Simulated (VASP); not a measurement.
Ge4W:

```
Ge W
1.0
    -2.84773    2.84773    2.84773
     2.84773   -2.84773    2.84773
     2.84773    2.84773   -2.84773
Ge W
4 1
Direct
  0.00000 0.00000 0.50000
  0.00000 0.50000 0.00000
  0.50000 0.00000 0.00000
  0.50000 0.50000 0.50000
  0.00000 0.00000 0.00000
```

The cell was generated, and may not be a known phase.

* Program: VASP 6.6.1
* Task: relaxation of cell and atoms
* Functional: PBE
* Potentials or basis: VASP PAW PBE potentials, release 64 (Ge_d, W_sv)
* Cutoff: 600 eV
* k mesh: 4 × 4 × 4
* Occupations: gaussian, width 0.1 eV
* Spin: no spin polarisation

At the start: pressure 14.3 GPa; volume 18.48 Å³/atom.

Problem. Where does the relaxation end?

Solution. Over 3 steps the energy falls by 94.4 meV/atom and the volume is 20.85 Å³/atom (+12.8 %); space group Im-3m (No. 229, to 0.1 Å) before and after.

The path:
```
step  energy change (eV)  largest force (eV/Å)  pressure (GPa)  volume (Å³)
   1              0.0000                0.0000           14.35        92.38
   2             -0.1207                0.0000           -8.41       116.31
   3             -0.4719                0.0000           -0.19       104.24
```

Final structure:
```
Ge W
1.0
    -2.96479    2.96479    2.96479
     2.96479   -2.96479    2.96479
     2.96479    2.96479   -2.96479
Ge W
4 1
Direct
  0.00000 0.00000 0.50000
  0.00000 0.50000 0.00000
  0.50000 0.00000 0.00000
  0.50000 0.50000 0.50000
  0.00000 0.00000 0.00000
```

Caveat: the k points lie up to 0.37 Å⁻¹ apart in the final cell, too coarse for converged energies and pressures of a metal.

Run time: the PBE cell relaxation behind this (5 atoms in its input) took 1.7 min of wall time on one MPI rank of virtual AMD Turin. Launch command: `mpirun -np 1 vasp_std > vasp.out`. The host was shared with other jobs, which can slow a run.
